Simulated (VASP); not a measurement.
Zr3Cu:

```
Zr Cu
1.0
     4.31152    0.00000    0.00000
     0.00000    4.31152    0.00000
     0.00000    0.00000    4.31152
Zr Cu
3 1
Direct
  0.50000 0.50000 0.00000
  0.00000 0.50000 0.50000
  0.50000 0.00000 0.50000
  0.00000 0.00000 0.00000
```

```yaml
Program: VASP 6.6.1
Task: relaxation of volume and atoms at fixed shape
Functional: LDA
Potentials_or_basis: VASP PAW LDA potentials, release 64 (Zr_sv, Cu)
Cutoff: 600 eV
k_mesh: 4 × 4 × 4
Occupations: methfessel-paxton, width 0.1 eV
Spin: no spin polarisation
```

At the start: pressure -6.6 GPa; volume 20.04 Å³/atom.

**Question.** How do energy, volume and symmetry change on relaxing?

**Answer.** Over 3 steps the energy falls by 28.4 meV/atom and the volume is 18.76 Å³/atom (-6.4 %); space group Pm-3m (No. 221, to 0.1 Å) before and after.

The path:
| step | energy change (eV) | largest force (eV/Å) | pressure (GPa) | volume (Å³) |
| --- | --- | --- | --- | --- |
| 1 | 0.0000 | 0.0000 | -6.63 | 80.15 |
| 2 | -0.0259 | 0.0000 | 7.18 | 70.91 |
| 3 | -0.1138 | 0.0000 | -0.06 | 75.03 |

Final structure:
```
CELL_PARAMETERS angstrom
4.21769 0.00000 0.00000
0.00000 4.21769 0.00000
0.00000 0.00000 4.21769
ATOMIC_POSITIONS crystal
Zr 0.50000 0.50000 0.00000
Zr 0.00000 0.50000 0.50000
Zr 0.50000 0.00000 0.50000
Cu 0.00000 0.00000 0.00000
```

Caveat: the k points lie up to 0.37 Å⁻¹ apart in the final cell, too coarse for converged energies and pressures of a metal.

The LDA cell relaxation behind this (4 atoms in its input) took 2.9 min of wall time on one MPI rank of Intel Xeon 8481C. Launch command: `mpirun -np 1 vasp_std > vasp.out`. The host was shared with other jobs.
